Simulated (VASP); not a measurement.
# Cr3Ni (Fm-3m) in VASP: single point with LDA

Aim: the single point of Cr3Ni with LDA.

Program: VASP 6.6.1. These are calculated values, not measurements. Logs are shortened: lines on timing, memory, paths and dates and some standing lists are left out, and cuts for length are marked.

### 1 The cell of the first run

It takes space group Fm-3m (No. 225, cubic). Conventional cell: a = 5.760 Å, b = 5.760 Å, c = 5.760 Å, α = 90.00°, β = 90.00°, γ = 90.00°. Within 3.3 Å of Cr (site symmetry -43m) lie 10 Cr at 2.49 to 2.88 Å and 4 Ni at 2.49 Å. Cr (site symmetry m-3m) has 8 Cr at 2.49 Å and 6 Ni at 2.88 Å within 3.3 Å. Ni (site symmetry m-3m) has 14 Cr at 2.49 to 2.88 Å within 3.3 Å.

### 2 Single point, LDA, collinear spin, ferrimagnetic start

File INCAR:

```
SYSTEM = Cr3Ni
PREC = Accurate
ENCUT = 600
EDIFF = 1E-6
ISMEAR = -1
SIGMA = 0.1
LREAL = .FALSE.
LASPH = .TRUE.
NELM = 200
ALGO = Normal
ISIF = 2
LWAVE = .FALSE.
LCHARG = .FALSE.
ISPIN = 2
MAGMOM = 2.1 -2.1 2.1 -1
LORBIT = 11
LMAXMIX = 4
GGA = CA
NBANDS = 35
GGA_COMPAT = .FALSE.
```

File KPOINTS:

```
regular mesh
0
G
  4 4 4
  0 0 0
```

File POSCAR:

```
Cr3Ni
1.0
    0.0000000000      2.8799300000      2.8799300000
    2.8799300000      0.0000000000      2.8799300000
    2.8799300000      2.8799300000      0.0000000000
Cr Ni
3 1
Direct
    0.7500000000      0.7500000000      0.7500000000
    0.2500000000      0.2500000000      0.2500000000
    0.5000000000      0.5000000000      0.5000000000
    0.0000000000      0.0000000000      0.0000000000
```

Potentials or basis: VASP PAW LDA potentials, release 64 (Cr_pv, Ni).

Launch:

```
cat potpaw_LDA.64/Cr_pv/POTCAR potpaw_LDA.64/Ni/POTCAR > POTCAR
mpirun -np 1 vasp_std > vasp.out
```

OUTCAR:

```text
SYSTEM = Cr3Ni
   PREC = Accurate
   ENCUT = 600
   EDIFF = 1E-6
   ISMEAR = -1
   LREAL = .FALSE.
   LASPH = .TRUE.
   NELM = 200
   ISIF = 2
   ISPIN = 2
   LORBIT = 11
   GGA = CA

 ion  position               nearest neighbor table
   1  0.750  0.750  0.750-   3 2.49   3 2.49   3 2.49   3 2.49   4 2.49   4 2.49   4 2.49   4 2.49
                             2 2.88   2 2.88   2 2.88   2 2.88   2 2.88   2 2.88
   2  0.250  0.250  0.250-   4 2.49   4 2.49   4 2.49   3 2.49   4 2.49   3 2.49   3 2.49   3 2.49
                             1 2.88   1 2.88   1 2.88   1 2.88   1 2.88   1 2.88
   3  0.500  0.500  0.500-   2 2.49   2 2.49   2 2.49   1 2.49   2 2.49   1 2.49   1 2.49   1 2.49
                             4 2.88   4 2.88   4 2.88   4 2.88   4 2.88   4 2.88
   4  0.000  0.000  0.000-   1 2.49   1 2.49   1 2.49   1 2.49   2 2.49   2 2.49   2 2.49   2 2.49
                             3 2.88   3 2.88   3 2.88   3 2.88   3 2.88   3 2.88

  LATTYP: Found a face centered cubic cell.
 ALAT       =     5.7598600000

  Lattice vectors:

 A1 = (   0.0000000000,   2.8799300000,   2.8799300000)
 A2 = (   2.8799300000,   0.0000000000,   2.8799300000)
 A3 = (   2.8799300000,   2.8799300000,   0.0000000000)

Analysis of symmetry for initial positions (statically):
=====================================================================
 Subroutine PRICEL returns:
 Original cell was already a primitive cell.

 Routine SETGRP: Setting up the symmetry group for a
 face centered cubic supercell.

 Subroutine GETGRP returns: Found 48 space group operations
 (whereof 48 operations were pure point group operations)
 out of a pool of 48 trial point group operations.

The static configuration has the point symmetry O_h .

Analysis of symmetry for dynamics (positions and initial velocities):
=====================================================================
 Subroutine PRICEL returns:
 Original cell was already a primitive cell.

 Routine SETGRP: Setting up the symmetry group for a
 face centered cubic supercell.

 Subroutine GETGRP returns: Found 48 space group operations
 (whereof 48 operations were pure point group operations)
 out of a pool of 48 trial point group operations.

The dynamic configuration has the point symmetry O_h .

Analysis of structural, dynamic, and magnetic symmetry:
=====================================================================
 Subroutine PRICEL returns:
 Original cell was already a primitive cell.

 Routine SETGRP: Setting up the symmetry group for a
 face centered cubic supercell.

 Subroutine GETGRP returns: Found 24 space group operations
 (whereof 24 operations were pure point group operations)
 out of a pool of 48 trial point group operations.

The overall configuration has the point symmetry T_d .

 Subroutine INISYM returns: Found 24 space group operations
 (whereof 24 operations are pure point group operations),
 and found     1 'primitive' translations

----------------------------------------------------------------------------------------

                                     Primitive cell

  volume of cell :      47.7723

  direct lattice vectors                    reciprocal lattice vectors
     0.000000000  2.879930000  2.879930000    -0.173615331  0.173615331  0.173615331
     2.879930000  0.000000000  2.879930000     0.173615331 -0.173615331  0.173615331
     2.879930000  2.879930000  0.000000000     0.173615331  0.173615331 -0.173615331

  length of vectors
     4.072836065  4.072836065  4.072836065     0.300710574  0.300710574  0.300710574

  position of ions in fractional coordinates (direct lattice)
     0.750000000  0.750000000  0.750000000
     0.250000000  0.250000000  0.250000000
     0.500000000  0.500000000  0.500000000
     0.000000000  0.000000000  0.000000000

  ion indices of the primitive-cell ions
   primitive index   ion index
                 1           1
                 2           2
                 3           3
                 4           4

----------------------------------------------------------------------------------------

 KPOINTS: regular mesh

Automatic generation of k-mesh.
 Grid dimensions read from file:
 generate k-points for:    4    4    4

 Generating k-lattice:

  Cartesian coordinates                     Fractional coordinates (reciprocal lattice)
    -0.043403833  0.043403833  0.043403833     0.250000000  0.000000000  0.000000000
     0.043403833 -0.043403833  0.043403833     0.000000000  0.250000000  0.000000000
     0.043403833  0.043403833 -0.043403833     0.000000000  0.000000000  0.250000000

  Length of vectors
     0.075177644  0.075177644  0.075177644

  Shift w.r.t. Gamma in fractional coordinates (k-lattice)
     0.000000000  0.000000000  0.000000000

 Subroutine IBZKPT returns following result:
 ===========================================

 Found      8 irreducible k-points:

 Following reciprocal coordinates:
            Coordinates               Weight
  0.000000  0.000000  0.000000      1.000000
  0.250000  0.000000  0.000000      8.000000
  0.500000  0.000000  0.000000      4.000000
  0.250000  0.250000  0.000000      6.000000
  0.500000  0.250000  0.000000     24.000000
 -0.250000  0.250000  0.000000     12.000000
  0.500000  0.500000  0.000000      3.000000
 -0.250000  0.500000  0.250000      6.000000
   k-points           NKPTS =      8   k-points in BZ     NKDIM =      8   number of bands    NBANDS=     35
   number of dos      NEDOS =    301   number of ions     NIONS =      4
   total plane-waves  NPLWV =  46656
   dimension x,y,z NGX =    36 NGY =   36 NGZ =   36
   dimension x,y,z NGXF=    72 NGYF=   72 NGZF=   72
   ions per type =               3   1
   NGX,Y,Z   is equivalent  to a cutoff of  14.69, 14.69, 14.69 a.u.
   NGXF,Y,Z  is equivalent  to a cutoff of  29.39, 29.39, 29.39 a.u.
 SYSTEM =  Cr3Ni
   PREC   = accura    normal or accurate (medium, high low for compatibility)
   ISTART =      0    job   : 0-new  1-cont  2-samecut
   ICHARG =      2    charge: 1-file 2-atom 10-const
   ISPIN  =      2    spin polarized calculation?
   LNONCOLLINEAR =      F non collinear calculations
   LSORBIT =      F    spin-orbit coupling
   LASPH  =      T    aspherical Exc in radial PAW
   ENCUT  =  600.0 eV  44.10 Ry    6.64 a.u.   8.13  8.13  8.13*2*pi/ulx,y,z
   NELM   =    200;   NELMIN=  2; NELMDL= -5     # of ELM steps
   EDIFF  = 0.1E-05   stopping-criterion for ELM
   LREAL  =      F    real-space projection
   EDIFFG = 0.1E-04   stopping-criterion for IOM
   NSW    =      0    number of steps for IOM
   IBRION =     -1    ionic relax: 0-MD 1-quasi-New 2-CG
   NFREE  =      0    steps in history (QN), initial steepest desc. (CG)
   ISIF   =      2    stress and relaxation
   ISYM   =      2    0-nonsym 1-usesym 2-fastsym
   POTIM  = 0.5000    time-step for ionic-motion
   TEBEG  =    0.0;   TEEND  =   0.0 temperature during run
   PSTRESS=    0.0 pullay stress
   NELECT =      46.0000    total number of electrons
   NUPDOWN=      -1.0000    fix difference up-down
   EMIN   =  10.00;   EMAX   =-10.00  energy-range for DOS
   EFERMI =   0.00;   METHOD = LEGACY
   ISMEAR =    -1;   SIGMA  =   0.10  broadening in eV -4-tet -1-fermi 0-gaus
   EFERMI_NEDOS =   21; number of points for ismear=-14 and -15
   IALGO  =     38    algorithm
   IMIX   =      4    mixing-type and parameters
     AMIX     =   0.40;   BMIX     =  1.00
     AMIX_MAG =   1.60;   BMIX_MAG =  1.00
  volume/ion in A,a.u.               =      11.94        80.60
  Fermi-wavevector in a.u.,A,eV,Ry     =   1.616599  3.054928 35.557340  2.613391
  Thomas-Fermi vector in A             =   2.711159
   LORBIT       =     11    0 simple, 1 ext, 2 COOP (PROOUT), +10 PAW based schemes
   GGA     = CA    functional components
   LHFCALC =     F    Hartree Fock is set to
   AEXX    =    0.0000 exact exchange contribution
   IVDW    =     0    specifies the selected vdW correction
   LEPSILON=     F    determine dielectric tensor
   LRPA    =     F    only Hartree local field effects (RPA)
 spin polarized calculation
  energy-cutoff  :      600.00
  volume of cell :       47.77
 maximum number of plane-waves:      1639
 NGX is ok and might be reduce to    36

 number of electron      45.9999995 magnetization       0.0212825

 number of electron      45.9999995 magnetization      -0.0081465

 Free energy of the ion-electron system (eV)
  ---------------------------------------------------
  ext. energy  EPLUGINS =         0.00000000
  ---------------------------------------------------
  free energy    TOTEN  =       -37.38910151 eV

  energy without entropy =      -37.15251474  energy(sigma->0) =      -37.27080813

 E-fermi :   9.7189     XC(G=0): -13.6270

 val. band max:        9.7007032218   @ k =   0.5000   0.0000   0.0000
 cond. band min:       9.7551410797   @ k =   0.5000   0.2500   0.0000
 fundamental gap:      0.0544378579
 Fermi energy:         9.7188909010

 spin component 1

 k-point     1 :       0.0000    0.0000    0.0000
  band No.  band energies     occupation
      1     -33.0515      1.00000
      2     -33.0515      1.00000
      3     -33.0515      1.00000
      4     -32.9794      1.00000
      5     -32.9794      1.00000
      6     -32.9794      1.00000
[... 293 lines left out ...]
     34      15.1610      0.00000
     35      15.2599      0.00000
 Fermi energy:         9.7188909010

 spin component 2

 k-point     1 :       0.0000    0.0000    0.0000
  band No.  band energies     occupation
      1     -33.0526      1.00000
      2     -33.0526      1.00000
      3     -33.0526      1.00000
      4     -32.9831      1.00000
      5     -32.9831      1.00000
      6     -32.9831      1.00000
[... 293 lines left out ...]
     34      15.1555      0.00000
     35      15.2555      0.00000

------------------------ aborting loop because EDIFF is reached ----------------------------------------

  FORCE on cell =-STRESS in cart. coord.  units (eV):
  Direction    XX          YY          ZZ          XY          YZ          ZX
  --------------------------------------------------------------------------------------
  -------------------------------------------------------------------------------------
  Total       -7.0025393     -7.0025393     -7.0025393     -0.0000000      0.0000000     -0.0000000
  in kB     -234.8498823   -234.8498823   -234.8498823     -0.0000000      0.0000000     -0.0000000
  external PRESSURE =    -234.8498823 kB  Pullay stress =       0.0000000 kB

 VOLUME and BASIS-vectors are now :
 -----------------------------------------------------------------------------
  energy-cutoff  :      600.00
  volume of cell :       47.77
      direct lattice vectors                 reciprocal lattice vectors
     0.000000000  2.879930000  2.879930000    -0.173615331  0.173615331  0.173615331
     2.879930000  0.000000000  2.879930000     0.173615331 -0.173615331  0.173615331
     2.879930000  2.879930000  0.000000000     0.173615331  0.173615331 -0.173615331

 POSITION                                       TOTAL-FORCE (eV/Angst)
 -----------------------------------------------------------------------------------
      4.31989      4.31989      4.31989         0.000000      0.000000      0.000000
      1.43996      1.43996      1.43996        -0.000000     -0.000000     -0.000000
      2.87993      2.87993      2.87993         0.000000      0.000000      0.000000
      0.00000      0.00000      0.00000         0.000000      0.000000      0.000000
 -----------------------------------------------------------------------------------
    total drift:                                0.000000      0.000000      0.000000

  FREE ENERGIE OF THE ION-ELECTRON SYSTEM (eV)
  ---------------------------------------------------
  free  energy   TOTEN  =       -37.3891015145 eV

  energy  without entropy=      -37.1525147390  energy(sigma->0) =      -37.27080813

 total charge

# of ion       s       p       d       tot
------------------------------------------
    1        0.389   6.339   4.155  10.883
    2        0.389   6.339   4.155  10.883
    3        0.428   6.327   4.222  10.977
    4        0.543   0.572   8.312   9.427
--------------------------------------------------
tot          1.749  19.577  20.845  42.170

 magnetization (x)

# of ion       s       p       d       tot
------------------------------------------
    1       -0.000  -0.000  -0.004  -0.004
    2       -0.000  -0.000  -0.004  -0.004
    3        0.000  -0.000   0.002   0.002
    4        0.000  -0.000  -0.002  -0.002
--------------------------------------------------
tot         -0.000  -0.000  -0.008  -0.008
```

It took 3.5 min on 1 thread of Intel Xeon 8481C, shared host; peak memory 0.19 GiB.

What came out:

```
Free energy                                           : -37.3891 eV
Pressure                                              : -23.5 GPa
Band gap on the k mesh                                : zero (filled and empty bands overlap)
Net moment                                            : -0.01 μB per cell
Valence electrons inside the program's atomic spheres : Cr 10.88, 10.98 (each value once); Ni 9.43
```

Levels at points of the mesh, in eV from the Fermi level:
Spin up:
```csv
k point,band 19,band 20,band 21,band 22,band 23,band 24,band 25,band 26,band 27,band 28
"(0.00, 0.00, 0.00)",-1.09,-1.09,-1.09,-0.50,-0.50,1.33,1.33,1.54,1.54,1.80
"(0.50, 0.00, 0.00)",-1.81,-1.81,-1.80,-0.02,-0.02,0.54,0.54,1.02,1.20,1.20
"(0.50, 0.50, 0.00)",-1.10,-0.77,-0.33,-0.33,-0.24,0.46,0.79,0.87,0.87,1.12
```
Spin down:
| k point | band 19 | band 20 | band 21 | band 22 | band 23 | band 24 | band 25 | band 26 | band 27 | band 28 |
| --- | --- | --- | --- | --- | --- | --- | --- | --- | --- | --- |
| (0.00, 0.00, 0.00) | -1.09 | -1.09 | -1.09 | -0.50 | -0.50 | 1.33 | 1.33 | 1.53 | 1.53 | 1.80 |
| (0.50, 0.00, 0.00) | -1.81 | -1.81 | -1.80 | -0.02 | -0.02 | 0.54 | 0.54 | 1.02 | 1.20 | 1.20 |
| (0.50, 0.50, 0.00) | -1.10 | -0.77 | -0.33 | -0.33 | -0.24 | 0.46 | 0.79 | 0.87 | 0.87 | 1.12 |

Caveat: the k points lie up to 0.47 Å⁻¹ apart; an empty level that is flat over the whole mesh can mark a ghost state of the potentials, or a narrow d or f band; the moments typed at the start vanished in this run.

The gap in the log of VASP goes by the Fermi energy; the results here count the filled bands.